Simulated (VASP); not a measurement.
# Zr3TiC4 (Pm-3m) in VASP: single point with PBE

Aim: the single point of Zr3TiC4 with PBE.

Everything below comes from runs of VASP 6.6.1. Logs are shortened: lines on timing, memory, paths and dates and some standing lists are left out, and cuts for length are marked.

**1. The cell of the first run**

The structure is cubic, space group Pm-3m (No. 221). Conventional cell: a = 4.631 Å, b = 4.631 Å, c = 4.631 Å, α = 90.00°, β = 90.00°, γ = 90.00°. Within 3.1 Å of Zr (site symmetry 4/mmm) lie 6 C at 2.32 Å. Ti (site symmetry m-3m) has 6 C at 2.32 Å within 3.1 Å. C (site symmetry m-3m) has 6 Zr at 2.32 Å within 3.1 Å. Within 3.1 Å of C (site symmetry 4/mmm) lie 4 Zr at 2.32 Å and 2 Ti at 2.32 Å.

**2. Single point, PBE**

INCAR

```
  ALGO = Normal
  EDIFF = 1E-6
  ENCUT = 600
  GGA = PE
  GGA_COMPAT = False
  ISIF = 2
  ISMEAR = 0
  LASPH = True
  LCHARG = False
  LREAL = False
  LWAVE = False
  NBANDS = 42
  NELM = 120
  PREC = Accurate
  SIGMA = 0.1
```

KPOINTS

```
k-points
0
Gamma
  8 8 8
```

POSCAR

```
Zr3TiC4
1.0
    4.6313393924      0.0000000000      0.0000000000
    0.0000000000      4.6313393924      0.0000000000
    0.0000000000      0.0000000000      4.6313393924
Zr Ti C
3 1 4
Direct
    0.5000000000      0.0000000000      0.5000000000
    0.0000000000      0.5000000000      0.5000000000
    0.5000000000      0.5000000000      0.0000000000
    0.0000000000      0.0000000000      0.0000000000
    0.5000000000      0.5000000000      0.5000000000
    0.0000000000      0.5000000000      0.0000000000
    0.5000000000      0.0000000000      0.0000000000
    0.0000000000      0.0000000000      0.5000000000
```

Potentials or basis: VASP PAW PBE potentials, release 64 (Zr_sv, Ti_sv, C).

The run is started by

```console
$ cat potpaw_PBE.64/Zr_sv/POTCAR potpaw_PBE.64/Ti_sv/POTCAR potpaw_PBE.64/C/POTCAR > POTCAR
$ mpirun -np 1 vasp_std > vasp.out
```

OUTCAR:

```text
EDIFF = 1E-6
   ENCUT = 600
   GGA = PE
   ISIF = 2
   ISMEAR = 0
   LASPH = True
   LREAL = False
   NELM = 120
   PREC = Accurate

 ion  position               nearest neighbor table
   1  0.500  0.000  0.500-   5 2.32   7 2.32   8 2.32   7 2.32   5 2.32   8 2.32   3 3.27   4 3.27
                             2 3.27   2 3.27   3 3.27   3 3.27   3 3.27   2 3.27   4 3.27   4 3.27
   2  0.000  0.500  0.500-   5 2.32   6 2.32   8 2.32   6 2.32   8 2.32   5 2.32   3 3.27   4 3.27
                             1 3.27   1 3.27   4 3.27   3 3.27   4 3.27   1 3.27   3 3.27   4 3.27
   3  0.500  0.500  0.000-   5 2.32   6 2.32   7 2.32   5 2.32   7 2.32   6 2.32   1 3.27   2 3.27
                             1 3.27   1 3.27   4 3.27   2 3.27   1 3.27   2 3.27   4 3.27   4 3.27
   4  0.000  0.000  0.000-   6 2.32   7 2.32   8 2.32   8 2.32   6 2.32   7 2.32   1 3.27   2 3.27
                             1 3.27   2 3.27   3 3.27   2 3.27   2 3.27   1 3.27   3 3.27   3 3.27
   5  0.500  0.500  0.500-   1 2.32   2 2.32   3 2.32   3 2.32   1 2.32   2 2.32
   6  0.000  0.500  0.000-   2 2.32   3 2.32   4 2.32   2 2.32   4 2.32   3 2.32
   7  0.500  0.000  0.000-   1 2.32   3 2.32   4 2.32   1 2.32   3 2.32   4 2.32
   8  0.000  0.000  0.500-   1 2.32   2 2.32   4 2.32   4 2.32   2 2.32   1 2.32

  LATTYP: Found a simple cubic cell.
 ALAT       =     4.6313393924

  Lattice vectors:

 A1 = (   4.6313393924,   0.0000000000,   0.0000000000)
 A2 = (   0.0000000000,   4.6313393924,   0.0000000000)
 A3 = (   0.0000000000,   0.0000000000,   4.6313393924)

Analysis of symmetry for initial positions (statically):
=====================================================================
 Subroutine PRICEL returns:
 Original cell was already a primitive cell.

 Routine SETGRP: Setting up the symmetry group for a
 simple cubic supercell.

 Subroutine GETGRP returns: Found 48 space group operations
 (whereof 48 operations were pure point group operations)
 out of a pool of 48 trial point group operations.

The static configuration has the point symmetry O_h .

Analysis of symmetry for dynamics (positions and initial velocities):
=====================================================================
 Subroutine PRICEL returns:
 Original cell was already a primitive cell.

 Routine SETGRP: Setting up the symmetry group for a
 simple cubic supercell.

 Subroutine GETGRP returns: Found 48 space group operations
 (whereof 48 operations were pure point group operations)
 out of a pool of 48 trial point group operations.

The dynamic configuration has the point symmetry O_h .

 Subroutine INISYM returns: Found 48 space group operations
[... 119 lines left out ...]
   PSTRESS=    0.0 pullay stress
   NELECT =      64.0000    total number of electrons
   NUPDOWN=      -1.0000    fix difference up-down
   EMIN   =  10.00;   EMAX   =-10.00  energy-range for DOS
   EFERMI =   0.00;   METHOD = LEGACY
   ISMEAR =     0;   SIGMA  =   0.10  broadening in eV -4-tet -1-fermi 0-gaus
   EFERMI_NEDOS =   21; number of points for ismear=-14 and -15
   IALGO  =     38    algorithm
   IMIX   =      4    mixing-type and parameters
     AMIX     =   0.40;   BMIX     =  1.00
     AMIX_MAG =   1.60;   BMIX_MAG =  1.00
  volume/ion in A,a.u.               =      12.42        83.80
  Fermi-wavevector in a.u.,A,eV,Ry     =   1.413931  2.671942 27.200779  1.999201
  Thomas-Fermi vector in A             =   2.535526
   LORBIT       =      0    0 simple, 1 ext, 2 COOP (PROOUT), +10 PAW based schemes
   GGA     = PE    functional components
   LHFCALC =     F    Hartree Fock is set to
   AEXX    =    0.0000 exact exchange contribution
   IVDW    =     0    specifies the selected vdW correction
   LEPSILON=     F    determine dielectric tensor
   LRPA    =     F    only Hartree local field effects (RPA)
 non-spin polarized calculation
 Gauss-broadening in eV      SIGMA  =   0.10
  energy-cutoff  :      600.00
  volume of cell :       99.34
 maximum number of plane-waves:      3362
 NGX is ok and might be reduce to    40

 number of electron      64.0000003 magnetization

 Free energy of the ion-electron system (eV)
  ---------------------------------------------------
  ext. energy  EPLUGINS =         0.00000000
  ---------------------------------------------------
  free energy    TOTEN  =       -76.58728638 eV

  energy without entropy =      -76.58234678  energy(sigma->0) =      -76.58481658

 E-fermi :   9.4154     XC(G=0): -12.1909

 val. band max:        9.3942994752   @ k =   0.1250   0.0000   0.0000
 cond. band min:       9.6369933122   @ k =   0.1250   0.1250   0.0000
 fundamental gap:      0.2426938369
 Fermi energy:         9.4153783565

 k-point     1 :       0.0000    0.0000    0.0000
  band No.  band energies     occupation
      1     -47.6187      2.00000
      2     -38.5175      2.00000
      3     -38.3945      2.00000
      4     -38.3945      2.00000
      5     -23.8493      2.00000
      6     -23.8493      2.00000
[... 1069 lines left out ...]
     41      13.9839      0.00000
     42      14.0832      0.00000

 [... further k-points ...]

------------------------ aborting loop because EDIFF is reached ----------------------------------------

  FORCE on cell =-STRESS in cart. coord.  units (eV):
  Direction    XX          YY          ZZ          XY          YZ          ZX
  --------------------------------------------------------------------------------------
  -------------------------------------------------------------------------------------
  Total        0.1060069      0.1060069      0.1060069     -0.0000000     -0.0000000      0.0000000
  in kB        1.7097201      1.7097201      1.7097201     -0.0000000     -0.0000000      0.0000000
  external PRESSURE =       1.7097201 kB  Pullay stress =       0.0000000 kB

 VOLUME and BASIS-vectors are now :
 -----------------------------------------------------------------------------
  energy-cutoff  :      600.00
  volume of cell :       99.34
      direct lattice vectors                 reciprocal lattice vectors
     4.631339392  0.000000000  0.000000000     0.215920259  0.000000000  0.000000000
     0.000000000  4.631339392  0.000000000     0.000000000  0.215920259  0.000000000
     0.000000000  0.000000000  4.631339392     0.000000000  0.000000000  0.215920259

 POSITION                                       TOTAL-FORCE (eV/Angst)
 -----------------------------------------------------------------------------------
      2.31567      0.00000      2.31567         0.000000      0.000000      0.000000
      0.00000      2.31567      2.31567         0.000000      0.000000      0.000000
      2.31567      2.31567      0.00000         0.000000      0.000000      0.000000
      0.00000      0.00000      0.00000         0.000000      0.000000      0.000000
      2.31567      2.31567      2.31567         0.000000      0.000000      0.000000
      0.00000      2.31567      0.00000         0.000000      0.000000      0.000000
      2.31567      0.00000      0.00000         0.000000      0.000000      0.000000
      0.00000      0.00000      2.31567         0.000000      0.000000      0.000000
 -----------------------------------------------------------------------------------
    total drift:                                0.000000      0.000000     -0.000000

  FREE ENERGIE OF THE ION-ELECTRON SYSTEM (eV)
  ---------------------------------------------------
  free  energy   TOTEN  =       -76.5872863830 eV

  energy  without entropy=      -76.5823467830  energy(sigma->0) =      -76.58481658
```

stdout:

```text
POSCAR found type information on POSCAR ZrTiC
 POSCAR found :  3 types and       8 ions
 scaLAPACK will be used
 LDA part: xc-table for (Slater+PW92), standard interpolation
 POSCAR, INCAR and KPOINTS ok, starting setup
 FFT: planning ... GRIDC
 FFT: planning ... GRID_SOFT
 FFT: planning ... GRID
 WAVECAR not read
 entering main loop
```

Wall time 3.6 min (1 thread of Intel Xeon 8481C, shared host); peak memory 0.34 GiB.

Results:

```
Free energy            : -76.5873 eV
Pressure               : 0.2 GPa
Band gap on the k mesh : zero (bands 32 and 33 overlap by 0.72 eV)
```

The gap in the log of VASP goes by the Fermi energy; the results here count the filled bands.